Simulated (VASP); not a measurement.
Write the native input for VASP 6.6.1 that does the following.

| Item | Value |
| --- | --- |
| Task | single point |
| Functional | revPBE |
| Potentials or basis | VASP PAW PBE potentials, release 64 (Lu) |
| Cutoff | 520 eV |
| k mesh | 17 × 17 × 10 |
| Occupations | fermi-dirac, width 0.1 eV |
| Spin | no spin polarisation |
| Dipole correction | no |
| Further INCAR settings | ALGO = Normal; EDIFF = 1e-06; NBANDS = 32 |

The structure of Lu lies in POSCAR:

```
Lu
1.0
    3.6348187246      0.0000000000      0.0000000000
   -1.8174093623      3.1478453536      0.0000000000
    0.0000000000      0.0000000000      5.6967136158
Lu
2
Direct
    0.3333333333      0.6666666667      0.2500000000
    0.6666666667      0.3333333333      0.7500000000
```

These files were run (other wordings do the same):

INCAR

```
PREC = Accurate
ENCUT = 520
EDIFF = 1E-6
ISMEAR = -1
SIGMA = 0.1
LREAL = False
LASPH = True
NELM = 60
ALGO = Normal
ISIF = 2
LWAVE = False
LCHARG = False
GGA = RE
NBANDS = 32
```

KPOINTS

```
Automatic mesh
0
Gamma
  17 17 10
```

Potentials or basis: VASP PAW PBE potentials, release 64 (Lu).

Run with:

```sh
$ cat potpaw_PBE.64/Lu/POTCAR > POTCAR
$ mpirun -np 1 vasp_std > vasp.out
```

Results of the run:

```yaml
Pressure: -2.9 GPa
Band_gap_on_the_k_mesh: zero (bands 25 and 26 overlap by 1.64 eV)
```

Caveat: the PAW data sets were made with another functional, which shifts forces and pressure a little; spin-orbit coupling is left out, which moves the levels of the heavy elements.

Wall time 3.4 min on 1 thread of Intel(R) Xeon(R) Platinum 8559C (Emerald Rapids), with other jobs on the host, peak memory 0.43 GiB.
